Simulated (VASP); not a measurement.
# Ta4N (P-43m) in VASP: single point with PBE

Aim: the single point of Ta4N with PBE.

All numbers are computed with VASP 6.6.1; they aren't measurements. Logs are shortened: lines on timing, memory, paths and dates and some standing lists are left out, and cuts for length are marked.

## (1) The cell of the first run

The structure is cubic, space group P-43m (No. 215). Conventional cell: a = 4.402 Å, b = 4.402 Å, c = 4.402 Å, α = 90.00°, β = 90.00°, γ = 90.00°. Within 2.6 Å of Ta (site symmetry 3m) lie 1 N at 1.97 Å. N (site symmetry -43m) has 4 Ta at 1.97 Å within 2.6 Å.

The cell was generated, and may not be a known phase.

## (2) Single point, PBE

INCAR reads:

```
  PREC = Accurate
  ENCUT = 700
  EDIFF = 1E-6
  ISMEAR = 0
  SIGMA = 0.1
  LREAL = False
  LASPH = True
  NELM = 120
  ALGO = Normal
  ISIF = 2
  LWAVE = False
  LCHARG = False
  GGA = PE
  NBANDS = 36
  GGA_COMPAT = False
```

KPOINTS reads:

```
Automatic mesh
0
Gamma
  8 8 8
```

POSCAR reads:

```
Ta4N
1.0
    4.4021479499      0.0000000000      0.0000000000
    0.0000000000      4.4021479499      0.0000000000
    0.0000000000      0.0000000000      4.4021479499
Ta N
4 1
Direct
    0.2581826732      0.7418173268      0.7418173268
    0.7418173268      0.2581826732      0.7418173268
    0.7418173268      0.7418173268      0.2581826732
    0.2581826732      0.2581826732      0.2581826732
    0.0000000000      0.0000000000      0.0000000000
```

Potentials or basis: VASP PAW PBE potentials, release 64 (Ta_sv_GW, N).

On the command line:

```bash
$ cat potpaw_PBE.64/Ta_sv_GW/POTCAR potpaw_PBE.64/N/POTCAR > POTCAR
$ mpirun -np 1 vasp_std > vasp.out
```

OUTCAR:

```text
PREC = Accurate
   ENCUT = 700
   EDIFF = 1E-6
   ISMEAR = 0
   LREAL = False
   LASPH = True
   NELM = 120
   ISIF = 2
   GGA = PE

 ion  position               nearest neighbor table
   1  0.258  0.742  0.742-   5 1.97   3 3.01   4 3.01   2 3.01   2 3.11   4 3.11   3 3.11   4 3.11
                             2 3.11   3 3.11   3 3.21   4 3.21   2 3.21
   2  0.742  0.258  0.742-   5 1.97   3 3.01   4 3.01   1 3.01   1 3.11   4 3.11   3 3.11   4 3.11
                             1 3.11   3 3.11   3 3.21   4 3.21   1 3.21
   3  0.742  0.742  0.258-   5 1.97   2 3.01   4 3.01   1 3.01   1 3.11   4 3.11   2 3.11   4 3.11
                             1 3.11   2 3.11   4 3.21   1 3.21   2 3.21
   4  0.258  0.258  0.258-   5 1.97   2 3.01   3 3.01   1 3.01   1 3.11   2 3.11   1 3.11   3 3.11
                             2 3.11   3 3.11   1 3.21   2 3.21   3 3.21
   5  0.000  0.000  0.000-   1 1.97   2 1.97   3 1.97   4 1.97

  LATTYP: Found a simple cubic cell.
 ALAT       =     4.4021479499

  Lattice vectors:

 A1 = (   4.4021479499,   0.0000000000,   0.0000000000)
 A2 = (   0.0000000000,   4.4021479499,   0.0000000000)
 A3 = (   0.0000000000,   0.0000000000,   4.4021479499)

Analysis of symmetry for initial positions (statically):
=====================================================================
 Subroutine PRICEL returns:
 Original cell was already a primitive cell.

 Routine SETGRP: Setting up the symmetry group for a
 simple cubic supercell.

 Subroutine GETGRP returns: Found 24 space group operations
 (whereof 24 operations were pure point group operations)
 out of a pool of 48 trial point group operations.

The static configuration has the point symmetry T_d .

Analysis of symmetry for dynamics (positions and initial velocities):
=====================================================================
 Subroutine PRICEL returns:
 Original cell was already a primitive cell.

 Routine SETGRP: Setting up the symmetry group for a
 simple cubic supercell.

 Subroutine GETGRP returns: Found 24 space group operations
 (whereof 24 operations were pure point group operations)
 out of a pool of 48 trial point group operations.

The dynamic configuration has the point symmetry T_d .

 Subroutine INISYM returns: Found 24 space group operations
 (whereof 24 operations are pure point group operations),
 and found     1 'primitive' translations

----------------------------------------------------------------------------------------

                                     Primitive cell

  volume of cell :      85.3088

  direct lattice vectors                    reciprocal lattice vectors
     4.402147950  0.000000000  0.000000000     0.227161834  0.000000000  0.000000000
     0.000000000  4.402147950  0.000000000     0.000000000  0.227161834  0.000000000
     0.000000000  0.000000000  4.402147950     0.000000000  0.000000000  0.227161834

  length of vectors
     4.402147950  4.402147950  4.402147950     0.227161834  0.227161834  0.227161834

  position of ions in fractional coordinates (direct lattice)
     0.258182673  0.741817327  0.741817327
     0.741817327  0.258182673  0.741817327
     0.741817327  0.741817327  0.258182673
     0.258182673  0.258182673  0.258182673
     0.000000000  0.000000000  0.000000000

  ion indices of the primitive-cell ions
   primitive index   ion index
                 1           1
                 2           2
                 3           3
                 4           4
                 5           5

----------------------------------------------------------------------------------------

 KPOINTS: Automatic mesh

Automatic generation of k-mesh.
 Grid dimensions read from file:
 generate k-points for:    8    8    8

 Generating k-lattice:

  Cartesian coordinates                     Fractional coordinates (reciprocal lattice)
     0.028395229  0.000000000  0.000000000     0.125000000  0.000000000  0.000000000
     0.000000000  0.028395229  0.000000000     0.000000000  0.125000000  0.000000000
     0.000000000  0.000000000  0.028395229     0.000000000  0.000000000  0.125000000

  Length of vectors
     0.028395229  0.028395229  0.028395229

  Shift w.r.t. Gamma in fractional coordinates (k-lattice)
     0.000000000  0.000000000  0.000000000

 Subroutine IBZKPT returns following result:
 ===========================================

 Found     35 irreducible k-points:

 Following reciprocal coordinates:
            Coordinates               Weight
  0.000000  0.000000  0.000000      1.000000
  0.125000  0.000000  0.000000      6.000000
  0.250000  0.000000  0.000000      6.000000
  0.375000  0.000000  0.000000      6.000000
  0.500000  0.000000  0.000000      3.000000
  0.125000  0.125000  0.000000     12.000000
[... 16 lines left out ...]
  0.375000  0.375000  0.125000     24.000000
  0.500000  0.375000  0.125000     24.000000
 [... further k-points ...]
   k-points           NKPTS =     35   k-points in BZ     NKDIM =     35   number of bands    NBANDS=     36
   number of dos      NEDOS =    301   number of ions     NIONS =      5
   total plane-waves  NPLWV =  64000
   dimension x,y,z NGX =    40 NGY =   40 NGZ =   40
   dimension x,y,z NGXF=    80 NGYF=   80 NGZF=   80
   ions per type =               4   1
   NGX,Y,Z   is equivalent  to a cutoff of  15.11, 15.11, 15.11 a.u.
   NGXF,Y,Z  is equivalent  to a cutoff of  30.21, 30.21, 30.21 a.u.
 SYSTEM =  unknown system
   PREC   = accura    normal or accurate (medium, high low for compatibility)
   ISTART =      0    job   : 0-new  1-cont  2-samecut
   ICHARG =      2    charge: 1-file 2-atom 10-const
   ISPIN  =      1    spin polarized calculation?
   LNONCOLLINEAR =      F non collinear calculations
   LSORBIT =      F    spin-orbit coupling
   LASPH  =      T    aspherical Exc in radial PAW
   ENCUT  =  700.0 eV  51.45 Ry    7.17 a.u.   9.50  9.50  9.50*2*pi/ulx,y,z
   NELM   =    120;   NELMIN=  2; NELMDL= -5     # of ELM steps
   EDIFF  = 0.1E-05   stopping-criterion for ELM
   LREAL  =      F    real-space projection
   EDIFFG = 0.1E-04   stopping-criterion for IOM
   NSW    =      0    number of steps for IOM
   IBRION =     -1    ionic relax: 0-MD 1-quasi-New 2-CG
   NFREE  =      0    steps in history (QN), initial steepest desc. (CG)
   ISIF   =      2    stress and relaxation
   ISYM   =      2    0-nonsym 1-usesym 2-fastsym
   POTIM  = 0.5000    time-step for ionic-motion
   TEBEG  =    0.0;   TEEND  =   0.0 temperature during run
   PSTRESS=    0.0 pullay stress
   NELECT =      57.0000    total number of electrons
   NUPDOWN=      -1.0000    fix difference up-down
   EMIN   =  10.00;   EMAX   =-10.00  energy-range for DOS
   EFERMI =   0.00;   METHOD = LEGACY
   ISMEAR =     0;   SIGMA  =   0.10  broadening in eV -4-tet -1-fermi 0-gaus
   EFERMI_NEDOS =   21; number of points for ismear=-14 and -15
   IALGO  =     38    algorithm
   IMIX   =      4    mixing-type and parameters
     AMIX     =   0.40;   BMIX     =  1.00
     AMIX_MAG =   1.60;   BMIX_MAG =  1.00
  volume/ion in A,a.u.               =      17.06       115.14
  Fermi-wavevector in a.u.,A,eV,Ry     =   1.431205  2.704585 27.869459  2.048347
  Thomas-Fermi vector in A             =   2.550967
   LORBIT       =      0    0 simple, 1 ext, 2 COOP (PROOUT), +10 PAW based schemes
   GGA     = PE    functional components
   LHFCALC =     F    Hartree Fock is set to
   AEXX    =    0.0000 exact exchange contribution
   IVDW    =     0    specifies the selected vdW correction
   LEPSILON=     F    determine dielectric tensor
   LRPA    =     F    only Hartree local field effects (RPA)
 non-spin polarized calculation
 Gauss-broadening in eV      SIGMA  =   0.10
  energy-cutoff  :      700.00
  volume of cell :       85.31
 maximum number of plane-waves:      3695
 NGX is ok and might be reduce to    40

 number of electron      56.9999996 magnetization

 Free energy of the ion-electron system (eV)
  ---------------------------------------------------
  ext. energy  EPLUGINS =         0.00000000
  ---------------------------------------------------
  free energy    TOTEN  =       -66.18378264 eV

  energy without entropy =      -66.17315565  energy(sigma->0) =      -66.17846914

 E-fermi :   9.5332     XC(G=0): -12.4960

 val. band max:        9.5160462850   @ k =   0.5000   0.0000   0.0000
 cond. band min:       9.5354570468   @ k =   0.5000   0.5000   0.5000
 fundamental gap:      0.0194107617
 Fermi energy:         9.5332432518

 k-point     1 :       0.0000    0.0000    0.0000
  band No.  band energies     occupation
      1     -58.3439      2.00000
      2     -58.2734      2.00000
      3     -58.2734      2.00000
      4     -58.2734      2.00000
      5     -25.3529      2.00000
      6     -25.0263      2.00000
[... 28 lines left out ...]
     35      14.3800      0.00000
     36      14.3801      0.00000

 k-point     2 :       0.1250    0.0000    0.0000
  band No.  band energies     occupation
      1     -58.3413      2.00000
      2     -58.2759      2.00000
      3     -58.2733      2.00000
      4     -58.2733      2.00000
      5     -25.3304      2.00000
      6     -25.0123      2.00000
[... 28 lines left out ...]
     35      14.0366      0.00000
     36      14.0466      0.00000

 k-point     3 :       0.2500    0.0000    0.0000
  band No.  band energies     occupation
      1     -58.3339      2.00000
      2     -58.2832      2.00000
      3     -58.2732      2.00000
      4     -58.2732      2.00000
      5     -25.2662      2.00000
      6     -24.9726      2.00000
[... 28 lines left out ...]
     35      13.1199      0.00000
     36      13.1199      0.00000
[... 742 lines left out ...]
 k-point    23 :       0.3750    0.3750    0.1250
  band No.  band energies     occupation
      1     -58.3076      2.00000
      2     -58.2884      2.00000
      3     -58.2869      2.00000
      4     -58.2803      2.00000
      5     -25.1883      2.00000
      6     -25.0112      2.00000
[... 28 lines left out ...]
     35      12.7055      0.00000
     36      12.8450      0.00000

 k-point    24 :       0.5000    0.3750    0.1250
  band No.  band energies     occupation
      1     -58.3022      2.00000
      2     -58.2932      2.00000
      3     -58.2852      2.00000
      4     -58.2827      2.00000
      5     -25.1894      2.00000
      6     -25.0234      2.00000
[... 28 lines left out ...]
     35      12.5513      0.00000
     36      12.9080      0.00000

 [... further k-points ...]

------------------------ aborting loop because EDIFF is reached ----------------------------------------

  FORCE on cell =-STRESS in cart. coord.  units (eV):
  Direction    XX          YY          ZZ          XY          YZ          ZX
  --------------------------------------------------------------------------------------
  -------------------------------------------------------------------------------------
  Total       -0.0740245     -0.0740245     -0.0740245      0.0000000      0.0000000     -0.0000000
  in kB       -1.3902479     -1.3902479     -1.3902479      0.0000000      0.0000000     -0.0000000
  external PRESSURE =      -1.3902479 kB  Pullay stress =       0.0000000 kB

 VOLUME and BASIS-vectors are now :
 -----------------------------------------------------------------------------
  energy-cutoff  :      700.00
  volume of cell :       85.31
      direct lattice vectors                 reciprocal lattice vectors
     4.402147950  0.000000000  0.000000000     0.227161834  0.000000000  0.000000000
     0.000000000  4.402147950  0.000000000     0.000000000  0.227161834  0.000000000
     0.000000000  0.000000000  4.402147950     0.000000000  0.000000000  0.227161834

 POSITION                                       TOTAL-FORCE (eV/Angst)
 -----------------------------------------------------------------------------------
      1.13656      3.26559      3.26559         0.030675     -0.030675     -0.030675
      3.26559      1.13656      3.26559        -0.030675      0.030675     -0.030675
      3.26559      3.26559      1.13656        -0.030675     -0.030675      0.030675
      1.13656      1.13656      1.13656         0.030675      0.030675      0.030675
      0.00000      0.00000      0.00000         0.000000      0.000000      0.000000
 -----------------------------------------------------------------------------------
    total drift:                                0.000000      0.000000      0.000000

  FREE ENERGIE OF THE ION-ELECTRON SYSTEM (eV)
  ---------------------------------------------------
  free  energy   TOTEN  =       -66.1837826420 eV

  energy  without entropy=      -66.1731556453  energy(sigma->0) =      -66.17846914
```

Run time: 1.8 min. Hardware: 1 thread of Intel Xeon 6975P-C (Granite Rapids), shared host; peak memory 0.33 GiB.

What came out:

```yaml
Free_energy: -66.1838 eV
Pressure: -0.1 GPa
Largest_force: 0.053 eV/Å
Band_gap_on_the_k_mesh: zero (an odd number of electrons rules out a gap without spin polarisation)
```

Forces in eV/Å, atoms in the order of the input:
```
Ta   0.031 -0.031 -0.031
Ta  -0.031  0.031 -0.031
Ta  -0.031 -0.031  0.031
Ta   0.031  0.031  0.031
N    0.000  0.000  0.000
```

Levels at points of the mesh, in eV from the Fermi level:
| k point | band 26 | band 27 | band 28 | band 29 | band 30 | band 31 | band 32 | band 33 |
| --- | --- | --- | --- | --- | --- | --- | --- | --- |
| (0.00, 0.00, 0.00) | -2.10 | -0.87 | 1.92 | 1.92 | 2.38 | 2.38 | 2.38 | 3.10 |
| (0.50, 0.00, 0.00) | -1.32 | -1.14 | -1.11 | -0.02 | 0.14 | 1.59 | 1.59 | 2.08 |
| (0.50, 0.50, 0.00) | -0.96 | -0.73 | -0.73 | -0.16 | -0.16 | 1.33 | 1.52 | 1.52 |
| (0.50, 0.50, 0.50) | 0.00 | 0.32 | 0.32 | 0.32 | 0.35 | 0.35 | 0.35 | 3.15 |

Caveat: spin-orbit coupling is left out, which moves the levels of the heavy elements.
